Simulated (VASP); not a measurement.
NbSb2Au: single point with PBEsol

Crystal: NbSb2Au.

```
Nb Sb Au
1.0
     4.97716   -2.69034    0.44465
     4.97716    2.69034    0.44465
    -2.72632    0.00000    6.24191
Nb Sb Au
2 4 2
Direct
  0.59484 0.34372 0.82080
  0.34372 0.59484 0.32080
  0.37431 0.12429 0.41494
  0.08358 0.83217 0.67839
  0.12429 0.37431 0.91494
  0.83217 0.08358 0.17839
  0.62760 0.77705 0.72223
  0.77705 0.62760 0.22223
```

```
Program             : VASP 6.6.1
Task                : single point
Functional          : PBEsol
Potentials or basis : VASP PAW PBE potentials, release 64 (Nb_sv, Sb, Au)
Cutoff              : 500 eV
k mesh              : 4 × 4 × 4
Occupations         : fermi-dirac, width 0.03 eV
Spin                : no spin polarisation
```

The pressure is -0.2 GPa and the largest force is 0.010 eV/Å. The band gap on the k mesh is zero (band 34 reaches 9.67 eV, above the bottom of band 35 at 9.29 eV).

Forces on the atoms (eV/Å):
```
Nb   0.009  0.002  0.001
Nb   0.009 -0.002  0.001
Sb   0.002  0.000  0.000
Sb  -0.006 -0.007 -0.003
Sb   0.002  0.000  0.000
Sb  -0.006  0.007 -0.003
Au  -0.004  0.005  0.002
Au  -0.004 -0.005  0.002
```

Levels at points of the mesh, in eV from the Fermi level:
| k point | band 31 | band 32 | band 33 | band 34 | band 35 | band 36 | band 37 | band 38 |
| --- | --- | --- | --- | --- | --- | --- | --- | --- |
| (0.00, 0.00, 0.00) | -1.60 | -1.35 | -0.92 | -0.52 | -0.22 | 0.30 | 0.89 | 1.37 |
| (0.50, 0.00, 0.00) | -1.27 | -0.79 | -0.56 | 0.08 | 0.49 | 0.84 | 1.02 | 1.44 |
| (0.50, 0.50, 0.00) | -1.07 | -0.78 | -0.07 | 0.07 | 0.55 | 0.55 | 0.99 | 1.16 |
| (0.00, 0.00, 0.50) | -1.72 | -1.72 | -1.05 | -1.05 | -0.14 | -0.14 | 1.55 | 1.55 |
| (0.50, 0.00, 0.50) | -1.62 | -0.99 | -0.37 | -0.16 | 0.39 | 0.81 | 1.33 | 1.59 |
| (0.50, 0.50, 0.50) | -1.03 | -1.03 | 0.02 | 0.02 | 0.70 | 0.70 | 1.27 | 1.27 |

Wall time 6.5 min on 1 thread of Intel Xeon 8259CL, on a shared host, peak memory 0.38 GiB.

Caveat: the PAW data sets were made with another functional, which shifts forces and pressure a little; spin-orbit coupling is left out, which moves the levels of the heavy elements.
